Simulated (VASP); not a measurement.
Here is a VASP 6.6.1 calculation.

File INCAR:

```
SYSTEM = AlN
ALGO     = Normal         ! electronic algorithm
DIPOL    = 0.5 0.5 0.333
EDIFF    = 1E-6           ! SCF threshold, eV
ENCUT    = 520            ! plane-wave cutoff, eV
GGA      = PE             ! functional
GGA_COMPAT= .FALSE.      
IDIPOL   = 3            
ISIF     = 2              ! what is computed and relaxed
ISMEAR   = 0              ! smearing method
LASPH    = .TRUE.         ! aspherical terms in the spheres
LCHARG   = .FALSE.        ! write CHGCAR
LDIPOL   = .TRUE.       
LREAL    = .FALSE.        ! projectors in reciprocal space
LWAVE    = .FALSE.        ! write WAVECAR
NBANDS   = 11             ! bands
NELM     = 120            ! most SCF steps
NELMDL   = -8           
PREC     = Accurate       ! precision mode
SIGMA    = 0.01           ! smearing width, eV
```

KPOINTS

```
k-points
0
G
  12 12 1
  0 0 0
```

Contents of POSCAR:

```
AlN
1.0
    3.1042354175      0.0000000000      0.0000000000
   -1.5521177087      2.6883467309      0.0000000000
    0.0000000000      0.0000000000     24.6000000000
Al N
1 1
Direct
    0.3333333333      0.6666666667      0.3333333333
    0.6666666667      0.3333333333      0.3333333333
```

Potentials or basis: VASP PAW PBE potentials, release 64 (Al, N).

Run with:

```bash
$ cat potpaw_PBE.64/Al/POTCAR potpaw_PBE.64/N/POTCAR > POTCAR
$ mpirun -np 1 vasp_std > vasp.out
```

(1) Predict the band gap on the k mesh.

## Answers

(1) 2.97 eV, indirect (least direct gap 3.66 eV).

Run time: the PBE single point behind this (2 atoms in its input) took 2.1 min (wall time) on one MPI rank of Intel Xeon 8259CL. The host was shared, so the time is rough.
